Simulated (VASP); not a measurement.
Set up this calculation in VASP 6.6.1, as the native input.

* Task: single point
* Functional: r2SCAN
* Potentials or basis: VASP PAW PBE potentials, release 64 (Si, O)
* Cutoff: 520 eV
* k mesh: 6 × 6 × 4
* Occupations: gaussian, width 0.01 eV
* Spin: no spin polarisation
* Dipole correction: no
* Further INCAR settings: ALGO = Normal; EDIFF = 1e-06; NBANDS = 44

The system is SiO2.

```
Si O
1.0
     4.97918    0.00000    0.00000
     0.00000    4.97918    0.00000
     0.00000    0.00000    6.91496
Si O
4 8
Cartesian
  3.9956 3.9956 3.4575
  3.4732 1.5060 1.7287
  0.9836 0.9836 0.0000
  1.5060 3.4732 5.1862
  1.3037 1.9455 5.6602
  0.5440 3.7933 3.9315
  3.6755 3.0336 2.2027
  4.4351 1.1859 0.4740
  3.7933 0.5440 2.9835
  3.0336 3.6755 4.7122
  1.1859 4.4351 6.4410
  1.9455 1.3037 1.2547
```

These files were run (other wordings do the same):

POSCAR

```
SiO2
1.0
    4.9791834864      0.0000000000      0.0000000000
    0.0000000000      4.9791834864      0.0000000000
    0.0000000000      0.0000000000      6.9149642955
Si O
4 8
Direct
    0.8024550271      0.8024550271      0.5000000000
    0.6975449729      0.3024550271      0.2500000000
    0.1975449729      0.1975449729      0.0000000000
    0.3024550271      0.6975449729      0.7500000000
    0.2618307318      0.3907355320      0.8185481899
    0.1092644680      0.7618307318      0.5685481899
    0.7381692682      0.6092644680      0.3185481899
    0.8907355320      0.2381692682      0.0685481899
    0.7618307318      0.1092644680      0.4314518101
    0.6092644680      0.7381692682      0.6814518101
    0.2381692682      0.8907355320      0.9314518101
    0.3907355320      0.2618307318      0.1814518101
```

INCAR.step1

```
PREC = Accurate
ENCUT = 520
ISMEAR = 0
SIGMA = 0.01
LREAL = False
LASPH = True
NELM = 100
NBANDS = 44
GGA = PE
ALGO = Normal
EDIFF = 1E-4
LWAVE = True
LCHARG = False
```

INCAR.step2

```
PREC = Accurate
ENCUT = 520
EDIFF = 1E-6
ISMEAR = 0
SIGMA = 0.01
LREAL = False
LASPH = True
NELM = 100
ALGO = Normal
ISIF = 2
LWAVE = False
LCHARG = True
METAGGA = R2SCAN
LMIXTAU = True
LELF = True
LVHAR = True
NBANDS = 44
ISTART = 1
```

KPOINTS

```
Automatic mesh
0
Gamma
  6 6 4
```

Potentials or basis: VASP PAW PBE potentials, release 64 (Si, O).

The run is started by

```sh
$ cat potpaw_PBE.64/Si/POTCAR potpaw_PBE.64/O/POTCAR > POTCAR
$ cp INCAR.step1 INCAR
$ mpirun -np 1 vasp_std > vasp.out
$ cp INCAR.step2 INCAR
$ mpirun -np 1 vasp_std > vasp.out
```

It gave:

```
Pressure               : 0.2 GPa
Largest force          : 0.027 eV/Å
Band gap on the k mesh : 6.35 eV
```

Caveat: the PAW data sets were made with another functional, which shifts forces and pressure a little.

It took 6.4 min on 1 thread of Intel(R) Xeon(R) 6975P-C (Granite Rapids) (shared host), peak memory 0.4 GiB.
